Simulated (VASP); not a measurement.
Wanted: the native input for a VASP 6.6.1 run.

```
Task                   : single point
Functional             : r2SCAN
Potentials or basis    : VASP PAW PBE potentials, release 64 (Li_sv, Si)
Cutoff                 : 520 eV
k mesh                 : 8 × 8 × 1
Occupations            : gaussian, width 0.1 eV
Spin                   : no spin polarisation
Dipole correction      : yes
Further INCAR settings : ALGO = Normal; EDIFF = 1e-06; NBANDS = 18
```

System: Li5Si, a slab with vacuum.

```
Li Si
1.0
     3.47709    0.00000    0.00000
     0.00000    3.47709    0.00000
     0.00000    0.00000   25.95419
Li Si
5 1
Cartesian
  1.7385 1.7385 8.5000
  0.0000 0.0000 10.2385
  1.7385 1.7385 11.8768
  0.0000 0.0000 13.7641
  1.7385 1.7385 15.6114
  0.0000 0.0000 16.4363
```

The input as run:

POSCAR

```
Li5Si
1.0
    3.4770929272      0.0000000000      0.0000000000
    0.0000000000      3.4770929272      0.0000000000
    0.0000000000      0.0000000000     25.9541858545
Li Si
5 1
Direct
    0.5000000000      0.5000000000      0.3275001592
    0.0000000000      0.0000000000      0.3944853644
    0.5000000000      0.5000000000      0.4576073262
    0.0000000000      0.0000000000      0.5303238222
    0.5000000000      0.5000000000      0.6014985877
    0.0000000000      0.0000000000      0.6332821563
```

INCAR.step1

```
  ALGO = Normal
  DIPOL = 0.5 0.5 0.491
  EDIFF = 1E-4
  ENCUT = 520
  GGA = PE
  IDIPOL = 3
  ISMEAR = 0
  LASPH = True
  LCHARG = False
  LDIPOL = True
  LREAL = False
  LWAVE = True
  NBANDS = 18
  NELM = 60
  PREC = Accurate
  SIGMA = 0.1
```

INCAR.step2

```
  ALGO = Normal
  DIPOL = 0.5 0.5 0.491
  EDIFF = 1E-6
  ENCUT = 520
  IDIPOL = 3
  ISIF = 2
  ISMEAR = 0
  ISTART = 1
  LASPH = True
  LCHARG = True
  LDIPOL = True
  LELF = True
  LMIXTAU = True
  LREAL = False
  LVACPOTAV = True
  LVHAR = True
  LWAVE = False
  METAGGA = R2SCAN
  NBANDS = 18
  NELM = 60
  PREC = Accurate
  SIGMA = 0.1
```

KPOINTS

```
k-points
0
Gamma
  8 8 1
```

Potentials or basis: VASP PAW PBE potentials, release 64 (Li_sv, Si).

Launch:

```console
$ cat potpaw_PBE.64/Li_sv/POTCAR potpaw_PBE.64/Si/POTCAR > POTCAR
$ cp INCAR.step1 INCAR
$ mpirun -np 1 vasp_std > vasp.out
$ cp INCAR.step2 INCAR
$ mpirun -np 1 vasp_std > vasp.out
```

Results of the run:

```
Largest force          : 0.066 eV/Å
Band gap on the k mesh : zero (an odd number of electrons rules out a gap without spin polarisation)
```

Caveat: the PAW data sets were made with another functional, which shifts forces and pressure a little.

It took 7.5 min on 1 thread of Intel(R) Xeon(R) 6975P-C (Granite Rapids) (shared host), peak memory 0.43 GiB.
